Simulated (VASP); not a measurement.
Input of a VASP 6.6.1 run:

INCAR

```
SYSTEM = KF
ALGO = Normal
EDIFF = 1E-7
ENCUT = 520
GGA = PE
ISIF = 2
ISMEAR = -1
LASPH = .TRUE.
LCHARG = .TRUE.
LELF = .TRUE.
LREAL = .FALSE.
LVHAR = .TRUE.
LWAVE = .FALSE.
NBANDS = 24
NELM = 100
PREC = Accurate
SIGMA = 0.02
```

File KPOINTS:

```
k-points
0
G
  6 6 6
  0 0 0
```

File POSCAR:

```
KF
1.0
    4.6962458216      0.0000000000      0.0000000000
   -2.3481229108      3.8841258561      0.0000000000
    0.0000000000      0.0000000000      5.2712956397
K F
2 2
Direct
    0.3292280699      0.6584561398     -0.0625000000
    0.6707719301      0.3415438602      0.4375000000
    0.3304067467      0.6608134934      0.4375000000
    0.6695932533      0.3391865066      0.9375000000
```

Potentials or basis: VASP PAW PBE potentials, release 64 (K_sv, F).

Run with:

```bash
$ cat potpaw_PBE.64/K_sv/POTCAR potpaw_PBE.64/F/POTCAR > POTCAR
$ mpirun -np 1 vasp_std > vasp.out
```

Problem. Estimate the pressure.

Solution. 0.1 GPa.

Problem. What does it give for the largest force?

Solution. 0.005 eV/Å.

Problem. Estimate the band gap on the k mesh.

Solution. 5.20 eV.

Forces in eV/Å, atoms in the order of the input:
```
K    0.000 -0.003  0.000
K    0.000  0.003  0.000
F    0.000 -0.005  0.000
F    0.000  0.005  0.000
```

Caveat: the cell differs from its parent crystal (uniaxial x strain +4.7%); the structure was generated, so it needn't be the stable form of KF. A k mesh can miss the band edges.

Time and hardware: the PBE single point behind this (4 atoms in its input) took 82 s of wall time on one MPI rank of Intel Xeon Platinum 8488C (Sapphire Rapids). The host was shared with other jobs, which can slow a run.
